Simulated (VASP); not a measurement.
# Mo16S31 (a cell with a defect) in VASP: further runs, part 2 of 3

VASP 6.6.1.

## (3) Single point, PBE, collinear spin

INCAR

```
PREC = Accurate
ENCUT = 520
EDIFF = 1E-7
ISMEAR = 0
SIGMA = 0.05
LREAL = Auto
LASPH = T
NELM = 150
ALGO = Normal
ISIF = 2
LWAVE = F
LCHARG = F
ISPIN = 2
MAGMOM = 0 0 0 0.5 0 0.5 0 0 0 0 0 0 0 0 0.5 0 0.5 0.5 0 0.5 0 0 0 0 0 0.5 0 0.5 0 0 0 0.5 0 0 0 0 0 0 0 0 0 0 0 0 0 0 0
LORBIT = 11
LMAXMIX = 4
GGA = PE
NBANDS = 238
LUSENCCL = F
```

KPOINTS

```
regular mesh
0
Gamma
  2 1 1
```

POSCAR

```
Mo16S31
1.0
    6.3200000000     -0.0000010000      0.0000000000
    0.0000000000     10.9465600000      0.0000000000
   -1.5800000000     -0.9122130000     12.3000000000
Mo S
16 31
Direct
    0.0004049198      0.0000912962     -0.0001452661
    0.5005047137      0.0001026965      0.0005468627
    0.2504031057      0.2501023867      0.0005460894
    0.3708997047      0.1224907228      0.5017746979
    0.7506771306      0.2500950283      0.0005216760
    0.8804702448      0.1225352234      0.5017118338
    0.5006165770      0.5002655125      0.0008385671
    0.6242167984      0.3729262167      0.4954480046
    0.0005545697      0.5002355077      0.0008476687
    0.1245217575      0.3710366666      0.4972016303
    0.7506265328      0.7503485585      0.0007720894
    0.8742578787      0.6248109357      0.4962459454
    0.2504755039      0.7503589081      0.0007357699
    0.3741379152      0.6247722093      0.4961920297
    0.1256062649      0.8796213978      0.5021708053
    0.6255636072      0.8780548468      0.5013395019
    0.5933203092      0.0306923456      0.3740375834
    0.3375833843      0.2728300292      0.3707259361
    0.4684141290      0.1562954281      0.8732978935
    0.8479754699      0.2728281526      0.3705109855
    0.9686246961      0.1564655701      0.8729112647
    0.5921719464      0.5307563399      0.3682377574
    0.7185761780      0.4064907804      0.8734095367
    0.0923854086      0.5285386400      0.3697220577
    0.2185668216      0.4064449040      0.8734233135
    0.8468128243      0.7890785597      0.3735605303
    0.9685091263      0.6561869618      0.8734629794
    0.3398372274      0.7890524702      0.3735941126
    0.4685970024      0.6562099048      0.8734754263
    0.2188385166      0.9061447370      0.8729964094
    0.7181636441      0.9060462954      0.8730761760
    0.1573880105      0.0530095401      0.6291260979
    0.6576494909      0.0563013843      0.6288560797
    0.4090900986      0.3007751995      0.6249934296
    0.5326144373      0.1774306753      0.1278359231
    0.9041679266      0.3007195085      0.6249974996
    0.0325336632      0.1767278083      0.1276635108
    0.6559800838      0.5507397736      0.6229118303
    0.7825307490      0.4271689062      0.1279526042
    0.1559914210      0.5510579736      0.6225448821
    0.2825978531      0.4272188439      0.1279420057
    0.9099156285      0.8008569433      0.6267541297
    0.0326153169      0.6777620750      0.1282072388
    0.4041211878      0.8010281560      0.6266445145
    0.5325075429      0.6778096061      0.1281070741
    0.2817336949      0.9281494424      0.1279480541
    0.7833311058      0.9281344112      0.1280146351
```

Potentials or basis: VASP PAW PBE potentials, release 64 (Mo_sv, S).

Command:

```sh
$ cat potpaw_PBE.64/Mo_sv/POTCAR potpaw_PBE.64/S/POTCAR > POTCAR
$ mpirun -np 1 vasp_std > vasp.out
```

OUTCAR:

```text
PREC = Accurate
   ENCUT = 520
   EDIFF = 1E-7
   ISMEAR = 0
   LREAL = Auto
   LASPH = T
   NELM = 150
   ISIF = 2
   ISPIN = 2
   LORBIT = 11
   GGA = PE

 ion  position               nearest neighbor table
   1  0.000  0.000  1.000-  30 2.40  37 2.40  31 2.40  21 2.40  47 2.40  46 2.40  13 3.16  11 3.16
                             3 3.16   5 3.16   2 3.16   2 3.16
   2  0.501  0.000  0.001-  31 2.40  46 2.40  35 2.40  19 2.40  30 2.41  47 2.41  13 3.16  11 3.16
                             1 3.16   3 3.16   1 3.16   5 3.16
   3  0.250  0.250  0.001-  19 2.40  41 2.40  37 2.40  21 2.40  25 2.41  35 2.41   5 3.16   1 3.16
                             2 3.16   9 3.16   7 3.16   5 3.16
[... 1248 lines left out ...]
      4.74346      2.73720      0.00642        -0.001077      0.003713     -0.006410
      4.77187      0.88367      6.17106        -0.015153      0.021217      0.022628
[... 39 lines left out ...]
      1.57840     10.04333      1.57376        -0.001429      0.000026     -0.013129
      4.74839     10.04310      1.57458         0.000952     -0.001479     -0.018523
 -----------------------------------------------------------------------------------
    total drift:                               -0.003220      0.004850      0.004284

  FREE ENERGIE OF THE ION-ELECTRON SYSTEM (eV)
  ---------------------------------------------------
  free  energy   TOTEN  =      -341.6122273515 eV

  energy  without entropy=     -341.6122273512  energy(sigma->0) =     -341.61222735

 total charge

# of ion       s       p       d       tot
------------------------------------------
    1        2.290   6.224   3.954  12.468
    2        2.289   6.223   3.951  12.463
    3        2.289   6.223   3.952  12.465
    4        2.288   6.203   3.917  12.408
    5        2.289   6.223   3.952  12.464
    6        2.288   6.203   3.917  12.408
[... 39 lines left out ...]
   46        1.365   2.342   0.000   3.707
   47        1.365   2.342   0.000   3.707
--------------------------------------------------
tot         78.926 172.033  63.086 314.045

 magnetization (x)

# of ion       s       p       d       tot
------------------------------------------
    1        0.000   0.000   0.000   0.000
    2        0.000   0.000   0.000   0.000
    3        0.000   0.000   0.000   0.000
    4       -0.000  -0.000  -0.000  -0.000
    5        0.000   0.000   0.000   0.000
    6       -0.000  -0.000   0.000   0.000
[... 39 lines left out ...]
   46       -0.000   0.000   0.000   0.000
   47       -0.000   0.000   0.000   0.000
--------------------------------------------------
tot          0.000   0.000   0.000   0.000
```

OSZICAR:

```text
N       E                     dE             d eps       ncg     rms          rms(c)
DAV:   1     0.398659359168E+04    0.39866E+04   -0.22755E+05  2120   0.164E+03
DAV:   2    -0.535386207160E+02   -0.40401E+04   -0.39381E+04  2256   0.422E+02
DAV:   3    -0.353639749909E+03   -0.30010E+03   -0.29550E+03  2360   0.980E+01
DAV:   4    -0.364035112353E+03   -0.10395E+02   -0.10321E+02  2296   0.176E+01
[... 13 lines left out ...]
DAV:  18    -0.341612226516E+03   -0.46748E-05   -0.89540E-06  2464   0.917E-03    0.119E-02
DAV:  19    -0.341612227447E+03   -0.93154E-06   -0.43402E-06  2256   0.506E-03    0.305E-03
DAV:  20    -0.341612227344E+03    0.10290E-06   -0.86549E-07  2256   0.226E-03    0.164E-03
DAV:  21    -0.341612227351E+03   -0.70850E-08   -0.11253E-07  1376   0.984E-04
   1 F= -.34161223E+03 E0= -.34161223E+03  d E =-.265019E-09  mag=    -0.0001
```

Wall time 4.9 min (1 × NVIDIA H100 80GB with 1 thread of AMD EPYC 7R13 (Zen 3), shared host); peak memory 2 GiB.

Results:

```
Free energy                                           : -341.6122 eV
Pressure                                              : 2.0 GPa
Largest force                                         : 0.050 eV/Å
Band gap on the k mesh                                : 0.43 eV
Net moment                                            : 0.00 μB per cell
Valence electrons inside the program's atomic spheres : Mo 12.47, 12.46, 12.41, 12.43, 12.44, 12.42 (each value once); S 3.71, 3.70, 3.72 (each value once)
```

Forces in eV/Å, atoms in the order of the input:
```
Mo   0.001  0.004  0.003
Mo   0.000  0.004  0.001
Mo  -0.001  0.004 -0.007
Mo  -0.009  0.018  0.037
Mo  -0.001  0.004 -0.006
Mo  -0.015  0.021  0.023
Mo  -0.002  0.000 -0.003
Mo  -0.009 -0.015  0.008
Mo   0.001  0.003 -0.002
Mo  -0.003  0.007  0.019
Mo  -0.001  0.001  0.002
Mo  -0.006 -0.011  0.004
Mo   0.000  0.001 -0.002
Mo   0.011  0.004  0.015
Mo   0.010 -0.044  0.022
Mo  -0.020 -0.012  0.017
S    0.010 -0.004 -0.015
S    0.007  0.013 -0.017
S    0.000 -0.003  0.012
S   -0.009  0.011  0.005
S    0.001 -0.003  0.021
S   -0.006  0.007  0.002
S   -0.003 -0.005  0.020
S    0.000  0.018  0.018
S    0.001 -0.003  0.015
S   -0.006 -0.004  0.008
S    0.000  0.000  0.021
S    0.011  0.006  0.001
S    0.000  0.002  0.019
S   -0.001 -0.001  0.015
S   -0.001 -0.001  0.014
S    0.012  0.011 -0.005
S    0.006 -0.018 -0.018
S    0.011 -0.013 -0.018
S    0.001 -0.005 -0.016
S    0.003 -0.011 -0.022
S    0.002 -0.005 -0.011
S    0.003  0.008 -0.027
S    0.001  0.000 -0.015
S   -0.002  0.003 -0.027
S    0.000  0.001 -0.009
S    0.004  0.012 -0.018
S    0.000  0.003 -0.011
S    0.000 -0.009 -0.025
S    0.000  0.000 -0.013
S   -0.001  0.000 -0.013
S    0.001 -0.001 -0.019
```

Levels at points of the mesh, in eV from the valence-band top:
Spin up:
```tsv
k point	band 203	band 204	band 205	band 206	band 207	band 208
(0.00, 0.00, 0.00)	-1.10	-0.47	0.00	0.46	0.75	1.26
(0.50, 0.00, 0.00)	-0.79	-0.78	-0.71	0.43	0.69	1.07
```
Spin down:
| k point | band 201 | band 202 | band 203 | band 204 | band 205 | band 206 | band 207 | band 208 | band 209 | band 210 |
| --- | --- | --- | --- | --- | --- | --- | --- | --- | --- | --- |
| (0.00, 0.00, 0.00) | -1.15 | -1.15 | -1.10 | -0.47 | 0.00 | 0.46 | 0.75 | 1.26 | 1.32 | 1.37 |
| (0.50, 0.00, 0.00) | -0.96 | -0.81 | -0.79 | -0.78 | -0.71 | 0.43 | 0.69 | 1.07 | 1.10 | 1.16 |

Caveat: the k points lie up to 0.58 Å⁻¹ apart.

## (4) Single point, PBE, collinear spin

INCAR

```
ALGO = Normal
EDIFF = 1E-6
ENCUT = 520
GGA = PE
ISIF = 2
ISMEAR = 0
ISPIN = 2
LASPH = T
LCHARG = F
LMAXMIX = 4
LORBIT = 11
LREAL = Auto
LUSENCCL = F
LWAVE = F
MAGMOM = 0 0 0 0.2 0 0.2 0 0 0 0 0 0 0 0 0.2 0 0.2 0.2 0 0.2 0 0 0 0 0 0.2 0 0.2 0 0 0 0.2 0 0 0 0 0 0 0 0 0 0 0 0 0 0 0
NBANDS = 238
NELM = 150
PREC = Accurate
SIGMA = 0.05
```

KPOINTS

```
k-points
0
Gamma
  2 1 1
```

POSCAR is that of step 3.

Potentials or basis: VASP PAW PBE potentials, release 64 (Mo_sv, S).

Command:

```sh
$ cat potpaw_PBE.64/Mo_sv/POTCAR potpaw_PBE.64/S/POTCAR > POTCAR
$ mpirun -np 1 vasp_std > vasp.out
```

OUTCAR:

```text
EDIFF = 1E-6
   ENCUT = 520
   GGA = PE
   ISIF = 2
   ISMEAR = 0
   ISPIN = 2
   LASPH = T
   LORBIT = 11
   LREAL = Auto
   NELM = 150
   PREC = Accurate

 ion  position               nearest neighbor table
   1  0.000  0.000  1.000-  30 2.40  37 2.40  31 2.40  21 2.40  47 2.40  46 2.40  13 3.16  11 3.16
                             3 3.16   5 3.16   2 3.16   2 3.16
   2  0.501  0.000  0.001-  31 2.40  46 2.40  35 2.40  19 2.40  30 2.41  47 2.41  13 3.16  11 3.16
                             1 3.16   3 3.16   1 3.16   5 3.16
   3  0.250  0.250  0.001-  19 2.40  41 2.40  37 2.40  21 2.40  25 2.41  35 2.41   5 3.16   1 3.16
                             2 3.16   9 3.16   7 3.16   5 3.16
   4  0.371  0.122  0.502-  32 2.37  34 2.38  18 2.39  33 2.40  17 2.42  15 3.08   6 3.10  16 3.12
                            10 3.14   8 3.19   6 3.22
   5  0.751  0.250  0.001-  39 2.40  35 2.40  21 2.40  19 2.40  23 2.41  37 2.41   3 3.16   1 3.16
                             9 3.16   2 3.16   3 3.16   7 3.16
   6  0.880  0.123  0.502-  32 2.37  36 2.38  20 2.39  33 2.40  17 2.42  15 3.08   4 3.10  16 3.12
                            10 3.13   8 3.18   4 3.22
   7  0.501  0.500  0.001-  41 2.40  23 2.40  29 2.40  39 2.40  25 2.41  45 2.41   9 3.16   9 3.16
[... 1283 lines left out ...]
    total drift:                               -0.003143      0.004879      0.003896

  FREE ENERGIE OF THE ION-ELECTRON SYSTEM (eV)
  ---------------------------------------------------
  free  energy   TOTEN  =      -341.6122273306 eV

  energy  without entropy=     -341.6122273304  energy(sigma->0) =     -341.61222733

 total charge

# of ion       s       p       d       tot
------------------------------------------
    1        2.290   6.224   3.954  12.467
    2        2.289   6.223   3.951  12.463
    3        2.289   6.223   3.952  12.465
    4        2.288   6.203   3.917  12.408
    5        2.289   6.223   3.952  12.464
    6        2.288   6.203   3.917  12.407
[... 39 lines left out ...]
   46        1.365   2.342   0.000   3.707
   47        1.365   2.342   0.000   3.707
--------------------------------------------------
tot         78.926 172.034  63.086 314.045

 magnetization (x)

# of ion       s       p       d       tot
------------------------------------------
    1        0.000  -0.000  -0.000  -0.000
    2       -0.000  -0.000  -0.000  -0.000
    3       -0.000  -0.000  -0.000  -0.000
    4        0.000  -0.000  -0.000  -0.000
    5       -0.000  -0.000  -0.000  -0.000
    6        0.000   0.000  -0.000  -0.000
[... 39 lines left out ...]
   46       -0.000   0.000   0.000   0.000
   47       -0.000   0.000   0.000   0.000
--------------------------------------------------
tot         -0.000   0.000  -0.000  -0.000
```

OSZICAR:

```text
N       E                     dE             d eps       ncg     rms          rms(c)
DAV:   1     0.398630721030E+04    0.39863E+04   -0.22761E+05  2120   0.164E+03
DAV:   2    -0.537487298288E+02   -0.40401E+04   -0.39380E+04  2256   0.422E+02
DAV:   3    -0.353980127704E+03   -0.30023E+03   -0.29560E+03  2368   0.979E+01
DAV:   4    -0.364383104587E+03   -0.10403E+02   -0.10331E+02  2296   0.176E+01
[... 10 lines left out ...]
DAV:  15    -0.341612170081E+03   -0.63000E-04   -0.32305E-04  2520   0.447E-02    0.845E-02
DAV:  16    -0.341612214921E+03   -0.44840E-04   -0.80908E-05  2416   0.261E-02    0.444E-02
DAV:  17    -0.341612223079E+03   -0.81574E-05   -0.20166E-05  2440   0.138E-02    0.267E-02
DAV:  18    -0.341612226964E+03   -0.38855E-05   -0.10860E-05  2128   0.847E-03    0.935E-03
DAV:  19    -0.341612227331E+03   -0.36663E-06   -0.27090E-06  1672   0.407E-03
   1 F= -.34161223E+03 E0= -.34161223E+03  d E =-.264488E-09  mag=    -0.0000
```

stdout:

```text
Offloading initialized ...    1 GPUs detected
 POSCAR found type information on POSCAR MoS
 POSCAR found :  2 types and      47 ions
 scaLAPACK will be used selectively (only on CPU)
 LDA part: xc-table for (Slater+PW92), standard interpolation
 POSCAR, INCAR and KPOINTS ok, starting setup
 FFT: planning ... GRIDC
 FFT: planning ... GRID_SOFT
 FFT: planning ... GRID
 WAVECAR not read
 entering main loop
```

Wall time 4.6 min (1 × NVIDIA H100 80GB with 1 thread of AMD EPYC 7R13 (Zen 3), shared host); peak memory 2 GiB.

What came out:

```
Free energy                                           : -341.6122 eV
Pressure                                              : 2.0 GPa
Largest force                                         : 0.050 eV/Å
Band gap on the k mesh                                : 0.43 eV
Net moment                                            : 0.00 μB per cell
Valence electrons inside the program's atomic spheres : Mo 12.47, 12.46, 12.41, 12.43, 12.44, 12.42 (each value once); S 3.71, 3.70, 3.72 (each value once)
```

Forces in eV/Å, atoms in the order of the input:
```
Mo   0.001  0.004  0.003
Mo   0.000  0.004  0.001
Mo  -0.001  0.004 -0.007
Mo  -0.009  0.018  0.037
Mo  -0.001  0.004 -0.006
Mo  -0.015  0.021  0.023
Mo  -0.002  0.000 -0.003
Mo  -0.009 -0.015  0.008
Mo   0.001  0.003 -0.002
Mo  -0.003  0.007  0.019
Mo  -0.001  0.001  0.002
Mo  -0.006 -0.011  0.004
Mo   0.000  0.001 -0.002
Mo   0.011  0.004  0.015
Mo   0.010 -0.044  0.022
Mo  -0.020 -0.012  0.017
S    0.010 -0.004 -0.015
S    0.007  0.013 -0.018
S    0.000 -0.003  0.012
S   -0.009  0.011  0.005
S    0.001 -0.003  0.021
S   -0.006  0.007  0.002
S   -0.003 -0.005  0.020
S    0.000  0.018  0.018
S    0.001 -0.003  0.015
S   -0.006 -0.004  0.008
S    0.000  0.000  0.021
S    0.011  0.006  0.001
S    0.000  0.002  0.019
S   -0.001 -0.001  0.015
S   -0.001 -0.001  0.013
S    0.012  0.011 -0.005
S    0.006 -0.018 -0.018
S    0.011 -0.013 -0.018
S    0.001 -0.005 -0.016
S    0.003 -0.011 -0.022
S    0.002 -0.005 -0.011
S    0.003  0.008 -0.027
S    0.001  0.000 -0.015
S   -0.002  0.003 -0.027
S    0.000  0.001 -0.009
S    0.004  0.012 -0.018
S    0.000  0.003 -0.011
S    0.000 -0.009 -0.024
S    0.000  0.000 -0.013
S   -0.001  0.000 -0.013
S    0.001 -0.001 -0.018
```

Stress tensor (GPa, compression positive):
```
 1.10  0.00 -0.05
 0.00  2.05 -0.01
-0.05 -0.01  2.71
```

Levels at points of the mesh, in eV from the valence-band top:
Spin up:
| k point | band 201 | band 202 | band 203 | band 204 | band 205 | band 206 | band 207 | band 208 | band 209 | band 210 |
| --- | --- | --- | --- | --- | --- | --- | --- | --- | --- | --- |
| (0.00, 0.00, 0.00) | -1.15 | -1.15 | -1.10 | -0.47 | 0.00 | 0.46 | 0.75 | 1.26 | 1.32 | 1.37 |
| (0.50, 0.00, 0.00) | -0.96 | -0.81 | -0.79 | -0.78 | -0.71 | 0.43 | 0.69 | 1.07 | 1.10 | 1.16 |
Spin down:
| k point | band 202 | band 203 | band 204 | band 205 | band 206 | band 207 | band 208 | band 209 |
| --- | --- | --- | --- | --- | --- | --- | --- | --- |
| (0.00, 0.00, 0.00) | -1.15 | -1.10 | -0.47 | 0.00 | 0.46 | 0.75 | 1.26 | 1.32 |
| (0.50, 0.00, 0.00) | -0.81 | -0.79 | -0.78 | -0.71 | 0.43 | 0.69 | 1.07 | 1.10 |

Caveat: the k points lie up to 0.58 Å⁻¹ apart.

(Part 2 of 3 ends here.)
